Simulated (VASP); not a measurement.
# Mo in VASP: single point with PBE

Aim: the single point of Mo with PBE.

All numbers are computed with VASP 6.6.1; they aren't measurements. Logs are shortened: lines on timing, memory, paths and dates and some standing lists are left out, and cuts for length are marked.

**1. The cell of the first run**

The cell holds a slab with vacuum, 4 atoms: a = 3.217 Å, b = 3.217 Å, c = 24.870 Å, α = 90.00°, β = 90.00°, γ = 90.00°.

**2. Single point, PBE**

Contents of INCAR:

```
SYSTEM = Mo
ALGO     = Normal         ! electronic algorithm
DIPOL    = 0.5 0.5 0.651
EDIFF    = 1E-6           ! SCF threshold, eV
ENCUT    = 400            ! plane-wave cutoff, eV
GGA      = PE             ! functional
GGA_COMPAT= .FALSE.      
IDIPOL   = 3            
ISIF     = 2              ! what is computed and relaxed
ISMEAR   = 1              ! smearing method
LASPH    = .TRUE.         ! aspherical terms in the spheres
LCHARG   = .FALSE.        ! write CHGCAR
LDIPOL   = .TRUE.       
LREAL    = .FALSE.        ! projectors in reciprocal space
LWAVE    = .FALSE.        ! write WAVECAR
NBANDS   = 36             ! bands
NELM     = 120            ! most SCF steps
NELMDL   = -8           
PREC     = Accurate       ! precision mode
SIGMA    = 0.1            ! smearing width, eV
```

Contents of KPOINTS:

```
k-points
0
G
  10 10 1
  0 0 0
```

Contents of POSCAR:

```
Mo
1.0
    3.2165956306      0.0000000000      0.0000000000
    0.0000000000      3.2165956306      0.0000000000
    0.0000000000      0.0000000000     24.8702485395
Mo
4
Direct
    0.0000000000      0.0000000000      0.5616082659
    0.5000000000      0.5000000000      0.6188995989
    0.0000000000      0.0000000000      0.6859825173
    0.5000000000      0.5000000000      0.7385935258
```

Potentials or basis: VASP PAW PBE potentials, release 64 (Mo_sv).

Command:

```bash
cat potpaw_PBE.64/Mo_sv/POTCAR > POTCAR
mpirun -np 1 vasp_std > vasp.out
```

OUTCAR:

```text
SYSTEM = Mo
   EDIFF = 1E-6
   ENCUT = 400
   GGA = PE
   ISIF = 2
   ISMEAR = 1
   LASPH = .TRUE.
   LREAL = .FALSE.
   NELM = 120
   NELMDL = -8
   PREC = Accurate

 ion  position               nearest neighbor table
   1  0.000  0.000  0.562-   2 2.68   2 2.68   2 2.68   2 2.68   3 3.09
   2  0.500  0.500  0.619-   1 2.68   1 2.68   1 2.68   1 2.68   3 2.82   3 2.82   3 2.82   3 2.82
                             4 2.98
   3  0.000  0.000  0.686-   4 2.62   4 2.62   4 2.62   4 2.62   2 2.82   2 2.82   2 2.82   2 2.82
                             1 3.09
   4  0.500  0.500  0.739-   3 2.62   3 2.62   3 2.62   3 2.62   2 2.98

  LATTYP: Found a simple tetragonal cell.
 ALAT       =     3.2165956306
 C/A-ratio  =     7.7318542321

  Lattice vectors:

 A1 = (   3.2165956306,   0.0000000000,   0.0000000000)
 A2 = (   0.0000000000,   3.2165956306,   0.0000000000)
 A3 = (   0.0000000000,   0.0000000000,  24.8702485395)

Analysis of symmetry for initial positions (statically):
=====================================================================
 Subroutine PRICEL returns:
 Original cell was already a primitive cell.

 Routine SETGRP: Setting up the symmetry group for a
 simple tetragonal supercell.

 Subroutine GETGRP returns: Found  8 space group operations
 (whereof  8 operations were pure point group operations)
 out of a pool of 16 trial point group operations.

The static configuration has the point symmetry C_4v.

Analysis of symmetry for dynamics (positions and initial velocities):
=====================================================================
 Subroutine PRICEL returns:
 Original cell was already a primitive cell.

 Routine SETGRP: Setting up the symmetry group for a
 simple tetragonal supercell.

 Subroutine GETGRP returns: Found  8 space group operations
 (whereof  8 operations were pure point group operations)
 out of a pool of 16 trial point group operations.

The dynamic configuration has the point symmetry C_4v.

 Subroutine INISYM returns: Found  8 space group operations
 (whereof  8 operations are pure point group operations),
 and found     1 'primitive' translations

----------------------------------------------------------------------------------------

                                     Primitive cell

  volume of cell :     257.3197

  direct lattice vectors                    reciprocal lattice vectors
     3.216595631  0.000000000  0.000000000     0.310887695  0.000000000  0.000000000
     0.000000000  3.216595631  0.000000000     0.000000000  0.310887695  0.000000000
     0.000000000  0.000000000 24.870248540     0.000000000  0.000000000  0.040208685

  length of vectors
     3.216595631  3.216595631 24.870248540     0.310887695  0.310887695  0.040208685

  position of ions in fractional coordinates (direct lattice)
     0.000000000  0.000000000  0.561608266
     0.500000000  0.500000000  0.618899599
     0.000000000  0.000000000  0.685982517
     0.500000000  0.500000000  0.738593526

  ion indices of the primitive-cell ions
   primitive index   ion index
                 1           1
                 2           2
                 3           3
                 4           4

----------------------------------------------------------------------------------------

 KPOINTS: k-points

Automatic generation of k-mesh.
 Grid dimensions read from file:
 generate k-points for:   10   10    1

 Generating k-lattice:

  Cartesian coordinates                     Fractional coordinates (reciprocal lattice)
     0.031088769  0.000000000  0.000000000     0.100000000  0.000000000  0.000000000
     0.000000000  0.031088769  0.000000000     0.000000000  0.100000000  0.000000000
     0.000000000  0.000000000  0.040208685     0.000000000  0.000000000  1.000000000

  Length of vectors
     0.031088769  0.031088769  0.040208685

  Shift w.r.t. Gamma in fractional coordinates (k-lattice)
     0.000000000  0.000000000  0.000000000

 Subroutine IBZKPT returns following result:
 ===========================================

 Found     21 irreducible k-points:

 Following reciprocal coordinates:
            Coordinates               Weight
  0.000000  0.000000  0.000000      1.000000
  0.100000  0.000000  0.000000      4.000000
  0.200000  0.000000  0.000000      4.000000
  0.300000  0.000000  0.000000      4.000000
  0.400000  0.000000  0.000000      4.000000
  0.500000  0.000000  0.000000      2.000000
[... 13 lines left out ...]
  0.500000  0.400000  0.000000      4.000000
  0.500000  0.500000  0.000000      1.000000
   k-points           NKPTS =     21   k-points in BZ     NKDIM =     21   number of bands    NBANDS=     36
   number of dos      NEDOS =    301   number of ions     NIONS =      4
   total plane-waves  NPLWV =  93312
   dimension x,y,z NGX =    24 NGY =   24 NGZ =  162
   dimension x,y,z NGXF=    48 NGYF=   48 NGZF=  324
   ions per type =               4
   NGX,Y,Z   is equivalent  to a cutoff of  12.40, 12.40, 10.83 a.u.
   NGXF,Y,Z  is equivalent  to a cutoff of  24.81, 24.81, 21.66 a.u.
 SYSTEM =  Mo
   PREC   = accura    normal or accurate (medium, high low for compatibility)
   ISTART =      0    job   : 0-new  1-cont  2-samecut
   ICHARG =      2    charge: 1-file 2-atom 10-const
   ISPIN  =      1    spin polarized calculation?
   LNONCOLLINEAR =      F non collinear calculations
   LSORBIT =      F    spin-orbit coupling
   LASPH  =      T    aspherical Exc in radial PAW
   ENCUT  =  400.0 eV  29.40 Ry    5.42 a.u.   5.25  5.25 40.56*2*pi/ulx,y,z
   NELM   =    120;   NELMIN=  2; NELMDL= -8     # of ELM steps
   EDIFF  = 0.1E-05   stopping-criterion for ELM
   LREAL  =      F    real-space projection
   EDIFFG = 0.1E-04   stopping-criterion for IOM
   NSW    =      0    number of steps for IOM
   IBRION =     -1    ionic relax: 0-MD 1-quasi-New 2-CG
   NFREE  =      0    steps in history (QN), initial steepest desc. (CG)
   ISIF   =      2    stress and relaxation
   ISYM   =      2    0-nonsym 1-usesym 2-fastsym
   POTIM  = 0.5000    time-step for ionic-motion
   TEBEG  =    0.0;   TEEND  =   0.0 temperature during run
   PSTRESS=    0.0 pullay stress
   NELECT =      56.0000    total number of electrons
   NUPDOWN=      -1.0000    fix difference up-down
   EMIN   =  10.00;   EMAX   =-10.00  energy-range for DOS
   EFERMI =   0.00;   METHOD = LEGACY
   ISMEAR =     1;   SIGMA  =   0.10  broadening in eV -4-tet -1-fermi 0-gaus
   EFERMI_NEDOS =   21; number of points for ismear=-14 and -15
   IALGO  =     38    algorithm
   IMIX   =      4    mixing-type and parameters
     AMIX     =   0.40;   BMIX     =  1.00
     AMIX_MAG =   1.60;   BMIX_MAG =  1.00
  volume/ion in A,a.u.               =      64.33       434.12
  Fermi-wavevector in a.u.,A,eV,Ry     =   0.984721  1.860853 13.193233  0.969675
  Thomas-Fermi vector in A             =   2.115975
   LORBIT       =      0    0 simple, 1 ext, 2 COOP (PROOUT), +10 PAW based schemes
   GGA     = PE    functional components
   LHFCALC =     F    Hartree Fock is set to
   AEXX    =    0.0000 exact exchange contribution
   IVDW    =     0    specifies the selected vdW correction
   LEPSILON=     F    determine dielectric tensor
   LRPA    =     F    only Hartree local field effects (RPA)
 non-spin polarized calculation
 Methfessel and Paxton  Order N= 1 SIGMA  =   0.10
  energy-cutoff  :      400.00
  volume of cell :      257.32
 maximum number of plane-waves:      4737
 NGX is ok and might be reduce to    24

 dipolmoment           0.000000      0.000000     -0.001109 electrons x Angstroem

 number of electron      56.0000006 magnetization

 dipolmoment           0.000000      0.000000      0.005139 electrons x Angstroem

 Free energy of the ion-electron system (eV)
  ---------------------------------------------------
  ext. energy  EPLUGINS =         0.00000000
  ---------------------------------------------------
  free energy    TOTEN  =       -39.56170461 eV

  energy without entropy =      -39.55684964  energy(sigma->0) =      -39.56008628

 E-fermi :   0.1676     XC(G=0):  -4.1985

 val. band max:        0.1655802537   @ k =   0.1000   0.1000   0.0000
 cond. band min:       0.1749018546   @ k =   0.5000   0.3000   0.0000
 fundamental gap:      0.0093216009
 Fermi energy:         0.1676421218

 k-point     1 :       0.0000    0.0000    0.0000
  band No.  band energies     occupation
      1     -60.7531      2.00000
      2     -60.6128      2.00000
      3     -60.3290      2.00000
      4     -60.2131      2.00000
      5     -34.9851      2.00000
      6     -34.9851      2.00000
[... 28 lines left out ...]
     35       2.3078      0.00000
     36       2.9194      0.00000

 k-point     2 :       0.1000    0.0000    0.0000
  band No.  band energies     occupation
      1     -60.7437      2.00000
      2     -60.6081      2.00000
      3     -60.3325      2.00000
      4     -60.2183      2.00000
      5     -35.0383      2.00000
      6     -34.9706      2.00000
[... 28 lines left out ...]
     35       2.1826      0.00000
     36       2.4216      0.00000

 k-point     3 :       0.2000    0.0000    0.0000
  band No.  band energies     occupation
      1     -60.7171      2.00000
      2     -60.5959      2.00000
      3     -60.3425      2.00000
      4     -60.2327      2.00000
      5     -35.1289      2.00000
      6     -35.0730      2.00000
[... 28 lines left out ...]
     35       2.3645      0.00000
     36       2.3800      0.00000
[... 625 lines left out ...]
 k-point    20 :       0.5000    0.4000    0.0000
  band No.  band energies     occupation
      1     -60.6013      2.00000
      2     -60.5658      2.00000
      3     -60.3609      2.00000
      4     -60.2636      2.00000
      5     -35.3206      2.00000
      6     -35.3134      2.00000
[... 28 lines left out ...]
     35       2.7866      0.00000
     36       2.8128      0.00000

 k-point    21 :       0.5000    0.5000    0.0000
  band No.  band energies     occupation
      1     -60.5997      2.00000
      2     -60.5642      2.00000
      3     -60.3594      2.00000
      4     -60.2620      2.00000
      5     -35.3455      2.00000
      6     -35.3455      2.00000
[... 28 lines left out ...]
     35       2.8640      0.00000
     36       2.8896      0.00000

------------------------ aborting loop because EDIFF is reached ----------------------------------------

 vacuum level on the upper side and lower side of the slab       (xc-potential included)         0.036        -0.052

  FORCE on cell =-STRESS in cart. coord.  units (eV):
  Direction    XX          YY          ZZ          XY          YZ          ZX
  --------------------------------------------------------------------------------------
  -------------------------------------------------------------------------------------
  Total       -6.4551474     -6.4551474     -1.6733843      0.0000000     -0.0000000      0.0000000
  in kB      -40.1923764    -40.1923764    -10.4191722      0.0000000     -0.0000000      0.0000000
  external PRESSURE =     -30.2679750 kB  Pullay stress =       0.0000000 kB

 VOLUME and BASIS-vectors are now :
 -----------------------------------------------------------------------------
  energy-cutoff  :      400.00
  volume of cell :      257.32
      direct lattice vectors                 reciprocal lattice vectors
     3.216595631  0.000000000  0.000000000     0.310887695  0.000000000  0.000000000
     0.000000000  3.216595631  0.000000000     0.000000000  0.310887695  0.000000000
     0.000000000  0.000000000 24.870248540     0.000000000  0.000000000  0.040208685

 POSITION                                       TOTAL-FORCE (eV/Angst)
 -----------------------------------------------------------------------------------
      0.00000      0.00000     13.96734         0.000000     -0.000000      1.099341
      1.60830      1.60830     15.39219         0.000000      0.000000     -1.228849
      0.00000      0.00000     17.06056         0.000000      0.000000      0.063860
      1.60830      1.60830     18.36900         0.000000      0.000000      0.065648
 -----------------------------------------------------------------------------------
    total drift:                                0.000000     -0.000000     -0.000042

  FREE ENERGIE OF THE ION-ELECTRON SYSTEM (eV)
  ---------------------------------------------------
  free  energy   TOTEN  =       -39.5617046084 eV

  energy  without entropy=      -39.5568496363  energy(sigma->0) =      -39.56008628

 vacuum level on the upper side and lower side of the slab         3.964         3.934
```

It took 5.2 min on 1 thread of Intel Xeon 8481C, shared host; peak memory 0.34 GiB.

Results:

```
Free energy            : -39.5617 eV
Largest force          : 1.229 eV/Å
Band gap on the k mesh : zero (bands 28 and 29 overlap by 1.58 eV)
```

Forces on the atoms (eV/Å):
```
Mo   0.000  0.000  1.099
Mo   0.000  0.000 -1.229
Mo   0.000  0.000  0.064
Mo   0.000  0.000  0.066
```

Levels at points of the mesh, in eV from the Fermi level:
```
           k point  band 25  band 26  band 27  band 28  band 29  band 30  band 31  band 32
(0.00, 0.00, 0.00)    -0.81    -0.29    -0.29    -0.22    -0.04    -0.03     0.16     0.76
(0.50, 0.00, 0.00)    -1.00    -0.92    -0.09    -0.07     0.95     1.23     1.61     1.82
(0.50, 0.50, 0.00)    -1.06    -1.06     1.29     1.39     1.39     1.43     2.02     2.27
```
